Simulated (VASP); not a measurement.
# SiGe (P6_3mc) in VASP: a series of runs

The runs below take SiGe through single point, with PBEsol.

Everything below comes from runs of VASP 6.6.1. Logs are shortened: lines on timing, memory, paths and dates and some standing lists are left out, and cuts for length are marked.

### 1 The cell of the first run

The structure is hexagonal, space group P6_3mc (No. 186). The conventional cell has a = 3.794 Å, b = 3.794 Å, c = 6.267 Å, α = 90.00°, β = 90.00°, γ = 120.00°. Si (site symmetry 3m) has 4 Ge at 2.33 to 2.34 Å within 3.1 Å. Within 3.1 Å of Ge (site symmetry 3m) lie 4 Si at 2.33 to 2.34 Å.

### 2 Single point, PBEsol

INCAR

```
PREC = Accurate ; ENCUT = 520
EDIFF = 1E-6 ; ISMEAR = 0
SIGMA = 0.03 ; LREAL = F
LASPH = T ; NELM = 60
ALGO = Normal ; ISIF = 2
LWAVE = F ; LCHARG = F
GGA = PS ; NBANDS = 26
```

KPOINTS

```
Automatic mesh
0
Gamma
  12 12 6
```

POSCAR

```
SiGe
1.0
    3.7935520603      0.0000000000      0.0000000000
   -1.8967760302      3.2853124548      0.0000000000
    0.0000000000      0.0000000000      6.2665470583
Si Ge
2 2
Direct
    0.6666666667      0.3333333333      0.8745463082
    0.3333333333      0.6666666667      0.3745463082
    0.6666666667      0.3333333333      0.5004526918
    0.3333333333      0.6666666667      0.0004526918
```

Potentials or basis: VASP PAW PBE potentials, release 64 (Si, Ge_d).

The run is started by

```bash
$ cat potpaw_PBE.64/Si/POTCAR potpaw_PBE.64/Ge_d/POTCAR > POTCAR
$ mpirun -np 1 vasp_std > vasp.out
```

OUTCAR:

```text
PREC = Accurate
   ENCUT = 520
   EDIFF = 1E-6
   ISMEAR = 0
   LREAL = F
   LASPH = T
   NELM = 60
   ISIF = 2
   GGA = PS

 ion  position               nearest neighbor table
   1  0.667  0.333  0.875-   4 2.33   4 2.33   4 2.33   3 2.34
   2  0.333  0.667  0.375-   3 2.33   3 2.33   3 2.33   4 2.34
   3  0.667  0.333  0.500-   2 2.33   2 2.33   2 2.33   1 2.34
   4  0.333  0.667  0.000-   1 2.33   1 2.33   1 2.33   2 2.34

  LATTYP: Found a hexagonal cell.
 ALAT       =     3.7935520603
 C/A-ratio  =     1.6518943087

  Lattice vectors:

 A1 = (   3.7935520603,   0.0000000000,   0.0000000000)
 A2 = (  -1.8967760302,   3.2853124548,   0.0000000000)
 A3 = (   0.0000000000,   0.0000000000,   6.2665470583)

Analysis of symmetry for initial positions (statically):
=====================================================================
 Subroutine PRICEL returns:
 Original cell was already a primitive cell.

 Routine SETGRP: Setting up the symmetry group for a
 hexagonal supercell.

 Subroutine GETGRP returns: Found 12 space group operations
 (whereof  6 operations were pure point group operations)
 out of a pool of 24 trial point group operations.

The static configuration has the point symmetry C_3v.
 The point group associated with its full space group is C_6v.

Analysis of symmetry for dynamics (positions and initial velocities):
=====================================================================
 Subroutine PRICEL returns:
 Original cell was already a primitive cell.

 Routine SETGRP: Setting up the symmetry group for a
 hexagonal supercell.

 Subroutine GETGRP returns: Found 12 space group operations
 (whereof  6 operations were pure point group operations)
 out of a pool of 24 trial point group operations.

The dynamic configuration has the point symmetry C_3v.
 The point group associated with its full space group is C_6v.

 Subroutine INISYM returns: Found 12 space group operations
 (whereof  6 operations are pure point group operations),
 and found     1 'primitive' translations

----------------------------------------------------------------------------------------

                                     Primitive cell

  volume of cell :      78.1000

  direct lattice vectors                    reciprocal lattice vectors
     3.793552060  0.000000000  0.000000000     0.263605187  0.152192526  0.000000000
    -1.896776030  3.285312455  0.000000000     0.000000000  0.304385051  0.000000000
     0.000000000  0.000000000  6.266547058     0.000000000  0.000000000  0.159577514

  length of vectors
     3.793552060  3.793552060  6.266547058     0.304385051  0.304385051  0.159577514

  position of ions in fractional coordinates (direct lattice)
     0.666666667  0.333333333  0.874546308
     0.333333333  0.666666667  0.374546308
     0.666666667  0.333333333  0.500452692
     0.333333333  0.666666667  0.000452692

  ion indices of the primitive-cell ions
   primitive index   ion index
                 1           1
                 2           2
                 3           3
                 4           4

----------------------------------------------------------------------------------------

 KPOINTS: Automatic mesh

Automatic generation of k-mesh.
 Grid dimensions read from file:
 generate k-points for:   12   12    6

 Generating k-lattice:

  Cartesian coordinates                     Fractional coordinates (reciprocal lattice)
     0.021967099  0.012682710  0.000000000     0.083333333  0.000000000  0.000000000
     0.000000000  0.025365421  0.000000000     0.000000000  0.083333333  0.000000000
     0.000000000  0.000000000  0.026596252     0.000000000  0.000000000  0.166666667

  Length of vectors
     0.025365421  0.025365421  0.026596252

  Shift w.r.t. Gamma in fractional coordinates (k-lattice)
     0.000000000  0.000000000  0.000000000

 Subroutine IBZKPT returns following result:
 ===========================================

 Found     76 irreducible k-points:

 Following reciprocal coordinates:
            Coordinates               Weight
  0.000000  0.000000  0.000000      1.000000
  0.083333 -0.000000  0.000000      6.000000
  0.166667 -0.000000  0.000000      6.000000
  0.250000 -0.000000  0.000000      6.000000
  0.333333 -0.000000  0.000000      6.000000
  0.416667 -0.000000  0.000000      6.000000
[... 16 lines left out ...]
  0.250000 -0.000000  0.166667     12.000000
  0.333333 -0.000000  0.166667     12.000000
 [... further k-points ...]
   k-points           NKPTS =     76   k-points in BZ     NKDIM =     76   number of bands    NBANDS=     26
   number of dos      NEDOS =    301   number of ions     NIONS =      4
   total plane-waves  NPLWV =  37632
   dimension x,y,z NGX =    28 NGY =   28 NGZ =   48
   dimension x,y,z NGXF=    56 NGYF=   56 NGZF=   96
   ions per type =               2   2
   NGX,Y,Z   is equivalent  to a cutoff of  12.27, 12.27, 12.73 a.u.
   NGXF,Y,Z  is equivalent  to a cutoff of  24.54, 24.54, 25.47 a.u.
 SYSTEM =  unknown system
   PREC   = accura    normal or accurate (medium, high low for compatibility)
   ISTART =      0    job   : 0-new  1-cont  2-samecut
   ICHARG =      2    charge: 1-file 2-atom 10-const
   ISPIN  =      1    spin polarized calculation?
   LNONCOLLINEAR =      F non collinear calculations
   LSORBIT =      F    spin-orbit coupling
   LASPH  =      T    aspherical Exc in radial PAW
   ENCUT  =  520.0 eV  38.22 Ry    6.18 a.u.   7.05  7.05 11.65*2*pi/ulx,y,z
   NELM   =     60;   NELMIN=  2; NELMDL= -5     # of ELM steps
   EDIFF  = 0.1E-05   stopping-criterion for ELM
   LREAL  =      F    real-space projection
   EDIFFG = 0.1E-04   stopping-criterion for IOM
   NSW    =      0    number of steps for IOM
   IBRION =     -1    ionic relax: 0-MD 1-quasi-New 2-CG
   NFREE  =      0    steps in history (QN), initial steepest desc. (CG)
   ISIF   =      2    stress and relaxation
   ISYM   =      2    0-nonsym 1-usesym 2-fastsym
   POTIM  = 0.5000    time-step for ionic-motion
   TEBEG  =    0.0;   TEEND  =   0.0 temperature during run
   PSTRESS=    0.0 pullay stress
   NELECT =      36.0000    total number of electrons
   NUPDOWN=      -1.0000    fix difference up-down
   EMIN   =  10.00;   EMAX   =-10.00  energy-range for DOS
   EFERMI =   0.00;   METHOD = LEGACY
   ISMEAR =     0;   SIGMA  =   0.03  broadening in eV -4-tet -1-fermi 0-gaus
   EFERMI_NEDOS =   21; number of points for ismear=-14 and -15
   IALGO  =     38    algorithm
   IMIX   =      4    mixing-type and parameters
     AMIX     =   0.40;   BMIX     =  1.00
     AMIX_MAG =   1.60;   BMIX_MAG =  1.00
  volume/ion in A,a.u.               =      19.52       131.76
  Fermi-wavevector in a.u.,A,eV,Ry     =   1.264616  2.389778 21.759165  1.599253
  Thomas-Fermi vector in A             =   2.397912
   LORBIT       =      0    0 simple, 1 ext, 2 COOP (PROOUT), +10 PAW based schemes
   GGA     = PS    functional components
   LHFCALC =     F    Hartree Fock is set to
   AEXX    =    0.0000 exact exchange contribution
   IVDW    =     0    specifies the selected vdW correction
   LEPSILON=     F    determine dielectric tensor
   LRPA    =     F    only Hartree local field effects (RPA)
 non-spin polarized calculation
 Gauss-broadening in eV      SIGMA  =   0.03
  energy-cutoff  :      520.00
  volume of cell :       78.10
 maximum number of plane-waves:      2118
   NGX = 15   NGY = 15   NGZ = 23

 number of electron      36.0000032 magnetization

 Free energy of the ion-electron system (eV)
  ---------------------------------------------------
  ext. energy  EPLUGINS =         0.00000000
  ---------------------------------------------------
  free energy    TOTEN  =       -21.10096165 eV

  energy without entropy =      -21.10096165  energy(sigma->0) =      -21.10096165

 E-fermi :   6.5543     XC(G=0): -10.2471

 val. band max:        6.4568319913   @ k =   0.0000   0.0000   0.0000
 cond. band min:       6.6536582542   @ k =   0.5000  -0.0000   0.0000
 fundamental gap:      0.1968262630
 Fermi energy:         6.5543401281

 k-point     1 :       0.0000    0.0000    0.0000
  band No.  band energies     occupation
      1     -18.1731      2.00000
      2     -18.1729      2.00000
      3     -18.1691      2.00000
      4     -18.1691      2.00000
      5     -18.1653      2.00000
      6     -18.1653      2.00000
[... 18 lines left out ...]
     25      10.8365      0.00000
     26      12.9723      0.00000

 k-point     2 :       0.0833   -0.0000    0.0000
  band No.  band energies     occupation
      1     -18.1733      2.00000
      2     -18.1724      2.00000
      3     -18.1693      2.00000
      4     -18.1686      2.00000
      5     -18.1650      2.00000
      6     -18.1647      2.00000
[... 18 lines left out ...]
     25      11.1792      0.00000
     26      12.2996      0.00000

 k-point     3 :       0.1667   -0.0000    0.0000
  band No.  band energies     occupation
      1     -18.1741      2.00000
      2     -18.1712      2.00000
      3     -18.1696      2.00000
      4     -18.1671      2.00000
      5     -18.1637      2.00000
      6     -18.1629      2.00000
[... 18 lines left out ...]
     25      12.0647      0.00000
     26      12.1086      0.00000

 k-point     4 :       0.2500   -0.0000    0.0000
  band No.  band energies     occupation
      1     -18.1756      2.00000
      2     -18.1708      2.00000
      3     -18.1688      2.00000
      4     -18.1654      2.00000
      5     -18.1617      2.00000
      6     -18.1605      2.00000
[... 18 lines left out ...]
     25      13.0251      0.00000
     26      13.1707      0.00000

 k-point     5 :       0.3333   -0.0000    0.0000
  band No.  band energies     occupation
      1     -18.1772      2.00000
      2     -18.1716      2.00000
      3     -18.1670      2.00000
      4     -18.1640      2.00000
      5     -18.1594      2.00000
      6     -18.1583      2.00000
[... 18 lines left out ...]
     25      13.3523      0.00000
     26      14.1199      0.00000

 k-point     6 :       0.4167   -0.0000    0.0000
  band No.  band energies     occupation
      1     -18.1784      2.00000
      2     -18.1724      2.00000
      3     -18.1656      2.00000
      4     -18.1632      2.00000
      5     -18.1578      2.00000
      6     -18.1568      2.00000
[... 427 lines left out ...]
 k-point    21 :       0.0833   -0.0000    0.1667
  band No.  band energies     occupation
      1     -18.1732      2.00000
      2     -18.1725      2.00000
      3     -18.1690      2.00000
      4     -18.1683      2.00000
      5     -18.1652      2.00000
      6     -18.1649      2.00000
[... 18 lines left out ...]
     25      10.9531      0.00000
     26      12.6782      0.00000

 k-point    22 :       0.1667   -0.0000    0.1667
  band No.  band energies     occupation
      1     -18.1740      2.00000
      2     -18.1719      2.00000
      3     -18.1687      2.00000
      4     -18.1669      2.00000
      5     -18.1640      2.00000
      6     -18.1632      2.00000
[... 18 lines left out ...]
     25      11.8850      0.00000
     26      12.0546      0.00000

 k-point    23 :       0.2500   -0.0000    0.1667
  band No.  band energies     occupation
      1     -18.1755      2.00000
      2     -18.1719      2.00000
      3     -18.1676      2.00000
      4     -18.1651      2.00000
      5     -18.1620      2.00000
      6     -18.1608      2.00000
[... 18 lines left out ...]
     25      12.9703      0.00000
     26      13.0851      0.00000

 k-point    24 :       0.3333   -0.0000    0.1667
  band No.  band energies     occupation
      1     -18.1770      2.00000
      2     -18.1726      2.00000
      3     -18.1660      2.00000
      4     -18.1636      2.00000
      5     -18.1599      2.00000
      6     -18.1587      2.00000
[... 18 lines left out ...]
     25      13.8178      0.00000
     26      14.1354      0.00000

 [... further k-points ...]

------------------------ aborting loop because EDIFF is reached ----------------------------------------

  FORCE on cell =-STRESS in cart. coord.  units (eV):
  Direction    XX          YY          ZZ          XY          YZ          ZX
  --------------------------------------------------------------------------------------
  -------------------------------------------------------------------------------------
  Total        3.9524584      3.9524584      3.9967326     -0.0000000      0.0000000      0.0000000
  in kB       81.0824479     81.0824479     81.9907095     -0.0000000      0.0000000      0.0000000
  external PRESSURE =      81.3852018 kB  Pullay stress =       0.0000000 kB

 VOLUME and BASIS-vectors are now :
 -----------------------------------------------------------------------------
  energy-cutoff  :      520.00
  volume of cell :       78.10
      direct lattice vectors                 reciprocal lattice vectors
     3.793552060  0.000000000  0.000000000     0.263605187  0.152192526  0.000000000
    -1.896776030  3.285312455  0.000000000     0.000000000  0.304385051  0.000000000
     0.000000000  0.000000000  6.266547058     0.000000000  0.000000000  0.159577514

 POSITION                                       TOTAL-FORCE (eV/Angst)
 -----------------------------------------------------------------------------------
      1.89678      1.09510      5.48039        -0.000000     -0.000000     -0.037892
     -0.00000      2.19021      2.34711        -0.000000      0.000000     -0.037892
      1.89678      1.09510      3.13611        -0.000000     -0.000000      0.037892
     -0.00000      2.19021      0.00284         0.000000     -0.000000      0.037892
 -----------------------------------------------------------------------------------
    total drift:                               -0.000000     -0.000001     -0.001671

  FREE ENERGIE OF THE ION-ELECTRON SYSTEM (eV)
  ---------------------------------------------------
  free  energy   TOTEN  =       -21.1009616496 eV

  energy  without entropy=      -21.1009616476  energy(sigma->0) =      -21.10096165
```

It took 1.7 min on 1 thread of Intel Xeon Platinum 8259CL at 2.50GHz (Skylake/Cascade Lake), shared host; peak memory 0.26 GiB.

Results:

```yaml
Free_energy: -21.1010 eV
Pressure: 8.1 GPa
Largest_force: 0.038 eV/Å
Band_gap_on_the_k_mesh: 0.20 eV (least direct gap 0.64 eV)
```

Forces in eV/Å, atoms in the order of the input:
```
Si   0.000  0.000 -0.038
Si   0.000  0.000 -0.038
Ge   0.000  0.000  0.038
Ge   0.000  0.000  0.038
```

Caveat: the cell stands under pressure; semilocal functionals underestimate gaps, and a narrow one can read as zero; the PAW data sets were made with another functional, which shifts forces and pressure a little.

(Part 1 of 2 ends here.)
